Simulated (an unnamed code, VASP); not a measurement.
**Al3Co2Ni: VASP beside the unnamed code**

File INCAR:

```
SYSTEM = Al3Co2Ni
PREC = Accurate
ENCUT = 600
EDIFF = 1E-6
ISMEAR = 0
SIGMA = 0.1
LREAL = .FALSE.
LASPH = .TRUE.
NELM = 150
ALGO = Normal
ISIF = 3
LWAVE = .FALSE.
LCHARG = .FALSE.
ISPIN = 2
MAGMOM = 0 0 0 3 3 2
LORBIT = 11
LMAXMIX = 4
GGA = PE
IBRION = 2
NSW = 90
EDIFFG = -0.04
```

The input KPOINTS:

```
regular mesh
0
G
  6 6 4
  0 0 0
```

File POSCAR:

```
Al3Co2Ni
1.0
    4.1866332600      0.0000000000      0.0000000000
   -2.0933166300      3.6257307600      0.0000000000
    0.0000000000      0.0000000000      5.1275576200
Al Co Ni
3 2 1
Direct
    0.0000000000      0.0000000000      0.0000000000
    0.6666666700      0.3333333300      0.3333333300
    0.3333333300      0.6666666700      0.6666666700
    0.6666666700      0.3333333300      0.8333333300
    0.3333333300      0.6666666700      0.1666666700
    0.0000000000      0.0000000000      0.5000000000
```

Input for the unnamed code:

```yaml
crystal:
  lattice:
    - [4.18663326, 0.0, 0.0]
    - [-2.09331663, 3.62573076, 0.0]
    - [0.0, 0.0, 5.12755762]
  atoms:
    - { symbol: Al, position: [0.0, 0.0, 0.0] }
    - { symbol: Al, position: [0.66666667, 0.33333333, 0.33333333] }
    - { symbol: Al, position: [0.33333333, 0.66666667, 0.66666667] }
    - { symbol: Co, position: [0.66666667, 0.33333333, 0.83333333], spin: 3.0 }
    - { symbol: Co, position: [0.33333333, 0.66666667, 0.16666667], spin: 3.0 }
    - { symbol: Ni, position: [0.0, 0.0, 0.5], spin: 2.0 }
basis:
  ecutwfc: 420
kpoints:
  mp_grid: { grid: [6, 6, 4] }
hamiltonian:
  xc: pbe
scf:
  occupations: { method: gaussian, width: 0.1 }
  lower_state_search: "off"
output:
  forces: true
  stress: true
  eigenvalues: true
  populations: true
magnetization:
  spin_polarized: true
relax:
  adjacent_minimum: "off"
  f_tol: 0.04
  max_steps: 70
  cell: { stress_tol: 0.4 }
```

Alike in both runs: task relaxation of cell and atoms; functional PBE; k mesh 6 × 6 × 4; occupations gaussian, width 0.1 eV; collinear spin.

|  | VASP | unnamed code |
| --- | --- | --- |
| version | VASP 6.6.1 | unnamed code |
| potentials or method | VASP PAW PBE potentials, release 64 (Al, Co, Ni) | scalar-relativistic, plane waves, PAW |
| plane-wave cutoff (eV) | 600 | 420 |
| valence electrons in the cell | 37 | 61 |

|  | VASP | unnamed code | unnamed code less VASP |
| --- | --- | --- | --- |
| gap on the k mesh at the Fermi level, each at its own relaxed structure (eV) | none | none | - |
| net moment per atom (μB) | 0.22 | 0.22 | +0.004 |
| size of the moment on the site where the two differ most (μB) | 0.24 | 0.26 | +0.021 |
| relaxed volume (Å³/atom) | 11.87 | 11.86 | -0.009 |
| relaxed length of the cell vector where the two differ most in proportion (Å) | 4.070 | 4.069 | -0.0014 |

Site moments also hang on the region over which each program counts them. A gap of «none» marks a metal or a gap that the smearing closes. VASP's potentials hold 37 valence electrons a cell and the unnamed code's 61, so a difference there can come from the potentials and not from the codes.

Cost of the runs:

|  | VASP | unnamed code |
| --- | --- | --- |
| wall time | not given | 98 s |
| run on | 1 core | 1 thread |
| processor | Intel Xeon 6975P-C (Granite Rapids) | AMD EPYC (Zen 3) |
| launch command | `mpirun -np 1 vasp_std > vasp.out` | `dft run input.yaml --threads 1 --pin off --max-ram 2560MiB --backend cpu --events-out ev --progress --plain --runs-dir out` |

Each time is that of a single run on a host shared with other jobs, which can slow it. The unnamed code's time covers its whole relaxation, of 5 steps. The unnamed code was a development build.
